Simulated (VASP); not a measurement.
# FeO (R-3m) in VASP: a series of runs

The runs below take FeO through single point, with PBE+U.

Everything below comes from runs of VASP 6.6.1. Logs are shortened: lines on timing, memory, paths and dates and some standing lists are left out, and cuts for length are marked.

## 1. The cell of the first run

The structure is trigonal, space group R-3m (No. 166). Conventional cell: a = 3.035 Å, b = 3.035 Å, c = 7.547 Å, α = 90.00°, β = 90.00°, γ = 120.00°. Within 2.9 Å of Fe (site symmetry -3m) lie 6 O at 2.16 Å. Within 2.9 Å of O (site symmetry -3m) lie 6 Fe at 2.16 Å.

## 2. Single point, PBE+U, collinear spin, ferromagnetic start

The input, INCAR:

```
  ALGO = Normal
  EDIFF = 1E-6
  ENCUT = 600
  GGA = PE
  GGA_COMPAT = F
  ISIF = 2
  ISMEAR = 0
  ISPIN = 2
  LASPH = T
  LCHARG = T
  LDAU = T
  LDAUJ = 0 0
  LDAUL = 2 -1
  LDAUPRINT = 1
  LDAUTYPE = 2
  LDAUU = 2 0
  LELF = T
  LMAXMIX = 4
  LORBIT = 11
  LREAL = F
  LVHAR = T
  LWAVE = F
  MAGMOM = 3.81 0.28
  NBANDS = 18
  NELM = 200
  PREC = Accurate
  SIGMA = 0.05
```

The input, KPOINTS:

```
k-points
0
Gamma
  8 8 8
```

The input, POSCAR:

```
FeO
1.0
    1.5176821100      0.8762341800      2.5157945800
   -1.5176821100      0.8762341800      2.5157945800
    0.0000000000     -1.7524683500      2.5157945800
Fe O
1 1
Direct
    0.0000000000      0.0000000000      0.0000000000
    0.5000000000      0.5000000000      0.5000000000
```

Potentials or basis: VASP PAW PBE potentials, release 64 (Fe, O).

Launch:

```bash
cat potpaw_PBE.64/Fe/POTCAR potpaw_PBE.64/O/POTCAR > POTCAR
mpirun -np 1 vasp_std > vasp.out
```

OUTCAR:

```text
EDIFF = 1E-6
   ENCUT = 600
   GGA = PE
   ISIF = 2
   ISMEAR = 0
   ISPIN = 2
   LASPH = T
   LORBIT = 11
   LREAL = F
   NELM = 200
   PREC = Accurate

 ion  position               nearest neighbor table
   1  0.000  0.000  0.000-   2 2.16   2 2.16   2 2.16   2 2.16   2 2.16   2 2.16
   2  0.500  0.500  0.500-   1 2.16   1 2.16   1 2.16   1 2.16   1 2.16   1 2.16

  LATTYP: Found a trigonal (rhomboedric) cell.
 ALAT       =     3.0660019070
 COS(alpha) =     0.5099427872

  Lattice vectors:

 A1 = (   1.5176821100,   0.8762341800,   2.5157945800)
 A2 = (  -1.5176821100,   0.8762341800,   2.5157945800)
 A3 = (   0.0000000000,  -1.7524683500,   2.5157945800)

Analysis of symmetry for initial positions (statically):
=====================================================================
 Subroutine PRICEL returns:
 Original cell was already a primitive cell.

 Routine SETGRP: Setting up the symmetry group for a
 trigonal (rhombohedral) supercell.

 Subroutine GETGRP returns: Found 12 space group operations
 (whereof 12 operations were pure point group operations)
 out of a pool of 12 trial point group operations.

The static configuration has the point symmetry D_3d.

Analysis of symmetry for dynamics (positions and initial velocities):
=====================================================================
 Subroutine PRICEL returns:
 Original cell was already a primitive cell.

 Routine SETGRP: Setting up the symmetry group for a
 trigonal (rhombohedral) supercell.

 Subroutine GETGRP returns: Found 12 space group operations
 (whereof 12 operations were pure point group operations)
 out of a pool of 12 trial point group operations.

The dynamic configuration has the point symmetry D_3d.

Analysis of structural, dynamic, and magnetic symmetry:
[... 172 lines left out ...]

 occupancies and eigenvectors

  o =  0.1293  v =  0.0000  0.0000  0.0000  0.0000  0.0000  0.5607  0.0000 -0.0000 -0.8280  0.0000      0.0000  0.0000  0.0000  0.0000  0.0000  0.0000  0.0000  0.0000  0.0000  0.0000
  o =  0.1293  v =  0.0000  0.0000  0.0000  0.0000  0.0000  0.0000  0.8280 -0.0000  0.0000 -0.5607      0.0000  0.0000  0.0000  0.0000  0.0000  0.0000  0.0000  0.0000  0.0000  0.0000
  o =  0.3164  v =  0.0000  0.0000  0.0000  0.0000  0.0000  0.0000  0.5607 -0.0000  0.0000  0.8280      0.0000  0.0000  0.0000  0.0000  0.0000  0.0000  0.0000  0.0000  0.0000  0.0000
  o =  0.3164  v =  0.0000  0.0000  0.0000  0.0000  0.0000 -0.8280  0.0000 -0.0000 -0.5607  0.0000      0.0000  0.0000  0.0000  0.0000  0.0000  0.0000  0.0000  0.0000  0.0000  0.0000
  o =  0.3209  v =  0.0000  0.0000  0.0000  0.0000  0.0000  0.0000 -0.0000 -1.0000  0.0000 -0.0000      0.0000  0.0000  0.0000  0.0000  0.0000  0.0000  0.0000  0.0000  0.0000  0.0000
  o =  0.9593  v =  0.0000  0.5695 -0.0000 -0.0000  0.8220  0.0000  0.0000  0.0000  0.0000  0.0000      0.0000  0.0000  0.0000  0.0000  0.0000  0.0000  0.0000  0.0000  0.0000  0.0000
  o =  0.9593  v = -0.8220  0.0000 -0.0000 -0.5695 -0.0000  0.0000  0.0000  0.0000  0.0000  0.0000      0.0000  0.0000  0.0000  0.0000  0.0000  0.0000  0.0000  0.0000  0.0000  0.0000
  o =  0.9595  v =  0.0000 -0.0000 -1.0000  0.0000 -0.0000  0.0000  0.0000  0.0000  0.0000  0.0000      0.0000  0.0000  0.0000  0.0000  0.0000  0.0000  0.0000  0.0000  0.0000  0.0000
  o =  1.0032  v =  0.5695  0.0000 -0.0000 -0.8220 -0.0000  0.0000  0.0000  0.0000  0.0000  0.0000      0.0000  0.0000  0.0000  0.0000  0.0000  0.0000  0.0000  0.0000  0.0000  0.0000
  o =  1.0032  v =  0.0000 -0.8220  0.0000 -0.0000  0.5695  0.0000  0.0000  0.0000  0.0000  0.0000      0.0000  0.0000  0.0000  0.0000  0.0000  0.0000  0.0000  0.0000  0.0000  0.0000

 number of electron      13.9999999 magnetization       4.0039107

 Free energy of the ion-electron system (eV)
  ---------------------------------------------------
  ext. energy  EPLUGINS =         0.00000000
  ---------------------------------------------------
  free energy    TOTEN  =       -13.90386236 eV

  energy without entropy =      -13.90183336  energy(sigma->0) =      -13.90284786

 E-fermi :   6.4445     XC(G=0): -12.1439

 val. band max:        6.4297279591   @ k =  -0.3750   0.3750   0.2500
 cond. band min:       6.4510670960   @ k =  -0.3750   0.2500  -0.0000
 fundamental gap:      0.0213391369
 Fermi energy:         6.4444634711

 spin component 1

 k-point     1 :       0.0000    0.0000    0.0000
  band No.  band energies     occupation
      1     -14.4136      1.00000
      2       1.2841      1.00000
      3       1.3273      1.00000
      4       1.3273      1.00000
      5       1.3821      1.00000
      6       1.3821      1.00000
[... 1001 lines left out ...]
     17      33.1715      0.00000
     18      34.4608      0.00000

 [... further k-points ...]

------------------------ aborting loop because EDIFF is reached ----------------------------------------

  FORCE on cell =-STRESS in cart. coord.  units (eV):
  Direction    XX          YY          ZZ          XY          YZ          ZX
  --------------------------------------------------------------------------------------
  -------------------------------------------------------------------------------------
  Total       -0.0496211     -0.0496211     -0.1746268      0.0000000     -0.0000000      0.0000000
  in kB       -3.9604961     -3.9604961    -13.9377967      0.0000000     -0.0000000      0.0000000
  external PRESSURE =      -7.2862630 kB  Pullay stress =       0.0000000 kB

 VOLUME and BASIS-vectors are now :
 -----------------------------------------------------------------------------
  energy-cutoff  :      600.00
  volume of cell :       20.07
      direct lattice vectors                 reciprocal lattice vectors
     1.517682110  0.876234180  2.515794580     0.329449755  0.190207905  0.132496244
    -1.517682110  0.876234180  2.515794580    -0.329449755  0.190207905  0.132496244
     0.000000000 -1.752468350  2.515794580     0.000000000 -0.380415809  0.132496245

 POSITION                                       TOTAL-FORCE (eV/Angst)
 -----------------------------------------------------------------------------------
      0.00000      0.00000      0.00000        -0.000000      0.000000      0.000000
      0.00000      0.00000      3.77369         0.000000     -0.000000      0.000000
 -----------------------------------------------------------------------------------
    total drift:                               -0.000000      0.000000     -0.000000

  FREE ENERGIE OF THE ION-ELECTRON SYSTEM (eV)
  ---------------------------------------------------
  free  energy   TOTEN  =       -13.9038623641 eV

  energy  without entropy=      -13.9018333576  energy(sigma->0) =      -13.90284786

 total charge

# of ion       s       p       d       tot
------------------------------------------
    1        0.290   0.361   6.075   6.726
    2        1.551   3.450   0.000   5.001
--------------------------------------------------
tot          1.841   3.811   6.075  11.727

 magnetization (x)

# of ion       s       p       d       tot
------------------------------------------
    1        0.027   0.020   3.670   3.718
    2        0.026   0.227   0.000   0.253
--------------------------------------------------
tot          0.053   0.248   3.670   3.971
```

OSZICAR:

```text
N       E                     dE             d eps       ncg     rms          rms(c)
DAV:   1     0.791721317128E+02    0.79172E+02   -0.76163E+03  5016   0.102E+03
DAV:   2    -0.109567554232E+02   -0.90129E+02   -0.76274E+02  4832   0.222E+02
[... 11 lines left out ...]
DAV:  14    -0.139038281531E+02    0.22864E-03   -0.73026E-03  6178   0.324E-01    0.504E-02
DAV:  15    -0.139038615978E+02   -0.33445E-04   -0.82128E-05  5402   0.709E-02    0.126E-02
DAV:  16    -0.139038651329E+02   -0.35351E-05   -0.66325E-05  5720   0.348E-02    0.654E-03
DAV:  17    -0.139038629051E+02    0.22279E-05   -0.29525E-05  5050   0.283E-02    0.319E-03
DAV:  18    -0.139038623835E+02    0.52154E-06   -0.13881E-05  3430   0.168E-02    0.104E-03
DAV:  19    -0.139038623641E+02    0.19428E-07   -0.52596E-07  2728   0.551E-03
   1 F= -.13903862E+02 E0= -.13902848E+02  d E =-.202901E-02  mag=     4.0039
```

stdout:

```text
POSCAR found type information on POSCAR FeO
 POSCAR found :  2 types and       2 ions
 scaLAPACK will be used
 LDA part: xc-table for (Slater+PW92), standard interpolation
 POSCAR, INCAR and KPOINTS ok, starting setup
 FFT: planning ... GRIDC
 FFT: planning ... GRID_SOFT
 FFT: planning ... GRID
 WAVECAR not read
 entering main loop
```

Run time: 64 s. Hardware: 1 thread of Intel Xeon 8481C, shared host; peak memory 0.18 GiB.

What came out:

* Free energy: -13.9039 eV
* Pressure: -0.7 GPa
* Band gap on the k mesh: zero (filled and empty bands overlap)
* Net moment: 4.00 μB per cell
* Site moments: Fe +3.72; O +0.25 μB
* Valence electrons inside the program's atomic spheres: Fe 6.73; O 5.00

Eigenvalues of the final occupation matrices:
```
    site  spin  trace               eigenvalues
site 1 d     1   4.88  0.96 0.96 0.96 1.00 1.00
site 1 d     2   1.21  0.13 0.13 0.32 0.32 0.32
```

Caveat: a cell with one magnetic atom can't hold antiferromagnetic order, which such compounds often take.

## 3. Single point, PBE+U, collinear spin, zero start

The input, INCAR:

```
PREC = Accurate
ENCUT = 600
EDIFF = 1E-6
ISMEAR = 0
SIGMA = 0.05
LREAL = False
LASPH = True
NELM = 200
ALGO = Normal
ISIF = 2
LWAVE = False
LCHARG = False
ISPIN = 2
MAGMOM = 0 0
LORBIT = 11
LMAXMIX = 4
LDAU = True
LDAUTYPE = 2
LDAUL = 2 -1
LDAUU = 2 0
LDAUJ = 0 0
LDAUPRINT = 1
GGA = PE
NBANDS = 18
GGA_COMPAT = False
```

The input, KPOINTS:

```
Automatic mesh
0
Gamma
  8 8 8
```

POSCAR is that of step 2.

Potentials or basis: VASP PAW PBE potentials, release 64 (Fe, O).

Launch:

```bash
cat potpaw_PBE.64/Fe/POTCAR potpaw_PBE.64/O/POTCAR > POTCAR
mpirun -np 1 vasp_std > vasp.out
```

Run time: 46 s. Hardware: 1 thread of Intel Xeon 8481C, shared host; peak memory 0.18 GiB.

It converged, with:

```
Free energy                                           : -12.4163 eV
Pressure                                              : -21.6 GPa
Band gap on the k mesh                                : 0.66 eV (least direct gap 1.11 eV)
Net moment                                            : 0.00 μB per cell
Valence electrons inside the program's atomic spheres : Fe 6.86; O 4.95
```

Stress tensor (GPa, compression positive):
```
-20.93   0.00   0.00
  0.00 -20.93   0.00
  0.00   0.00 -22.99
```

Levels at points of the mesh, in eV from the valence-band top:
Spin up:
```
           k point  band 3  band 4  band 5  band 6  band 7  band 8  band 9  band 10  band 11  band 12
(0.00, 0.00, 0.00)   -2.56   -2.56   -1.38   -1.31   -1.31    0.66    0.66     1.92    17.15    18.25
(0.50, 0.00, 0.00)   -4.49   -4.41   -0.36   -0.29    0.00    3.05    3.08     5.85    10.27    14.36
(0.50, 0.50, 0.00)   -3.72   -3.62   -2.39   -0.11   -0.10    1.13    1.50     7.49    10.31    12.53
(0.50, 0.50, 0.50)   -4.37   -4.37   -0.35   -0.35   -0.06    3.04    3.04     5.96    10.04    14.73
```
Spin down:
```tsv
k point	band 4	band 5	band 6	band 7	band 8	band 9	band 10	band 11
(0.00, 0.00, 0.00)	-2.56	-1.38	-1.31	-1.31	0.66	0.66	1.92	17.15
(0.50, 0.00, 0.00)	-4.41	-0.36	-0.29	0.00	3.05	3.08	5.85	10.27
(0.50, 0.50, 0.00)	-3.62	-2.39	-0.11	-0.10	1.13	1.50	7.49	10.31
(0.50, 0.50, 0.50)	-4.37	-0.35	-0.35	-0.06	3.04	3.04	5.96	10.04
```

Eigenvalues of the final occupation matrices:
```tsv
site	spin	trace	eigenvalues
site 1 d	1	3.15	0.16 0.16 0.95 0.95 0.95
site 1 d	2	3.15	0.16 0.16 0.95 0.95 0.95
```

Caveat: the cell stands under tension; no moment was typed at the start, so none could form.

The gap in the log of VASP goes by the Fermi energy; the results here count the filled bands.